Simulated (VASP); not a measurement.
Write the native input for VASP 6.6.1 that does the following.

* Task: single point
* Functional: PBE
* Potentials or basis: VASP PAW PBE potentials, release 64 (Mn_sv)
* Cutoff: 680 eV
* k mesh: 10 × 10 × 6
* Occupations: fermi-dirac, width 0.05 eV
* Spin: collinear spin, ferromagnetic start
* Starting moments: [1.0, 1.0] μB
* Fixed moment: 2 μB
* Dipole correction: no
* Further INCAR settings: ALGO = Normal; EDIFF = 1e-06; NBANDS = 26

The structure of Mn lies in POSCAR:

```
Mn
1.0
    2.4836457705      0.0000000000      0.0000000000
   -1.2418228853      2.1509003313      0.0000000000
    0.0000000000      0.0000000000      4.0261950000
Mn
2
Direct
    0.3333333333      0.6666666667      0.2500000000
    0.6666666667      0.3333333333      0.7500000000
```

This isn't the form of Mn at room conditions, which is a 58-atom cubic cell.

These files were run (other wordings do the same):

INCAR

```
SYSTEM = Mn
PREC     = Accurate       ! precision mode
ENCUT    = 680            ! plane-wave cutoff, eV
EDIFF    = 1E-6           ! SCF threshold, eV
ISMEAR   = -1             ! smearing method
SIGMA    = 0.05           ! smearing width, eV
LREAL    = .False.        ! projectors in reciprocal space
LASPH    = .True.         ! aspherical terms in the spheres
NELM     = 200            ! most SCF steps
ALGO     = Normal         ! electronic algorithm
ISIF     = 2              ! what is computed and relaxed
LWAVE    = .False.        ! write WAVECAR
LCHARG   = .False.        ! write CHGCAR
ISPIN    = 2              ! spin polarisation
MAGMOM   = 1 1            ! initial moments
LORBIT   = 11             ! projections on sites
NUPDOWN  = 2.0            ! fixed moment
LMAXMIX  = 4              ! l up to which the mixer works
GGA      = PE             ! functional
NBANDS   = 26             ! bands
GGA_COMPAT= .False.
```

KPOINTS

```
Automatic mesh
0
Gamma
  10 10 6
  0 0 0
```

Potentials or basis: VASP PAW PBE potentials, release 64 (Mn_sv).

Run with:

```bash
$ cat potpaw_PBE.64/Mn_sv/POTCAR > POTCAR
$ mpirun -np 1 vasp_std > vasp.out
```

Results of the run:

The pressure is 4.7 GPa and the net moment is 2.00 μB per cell. The site moments are Mn +0.92 μB and the valence electrons inside the program's atomic spheres are Mn 13.04.

Caveat: the cell stands under pressure; the total moment is fixed, so each spin has its own Fermi level and the state may be an excited one.

Wall time 58 s on 1 thread of AMD EPYC 9R45 96-Core Processor (Zen 5) (shared host), peak memory 0.18 GiB.
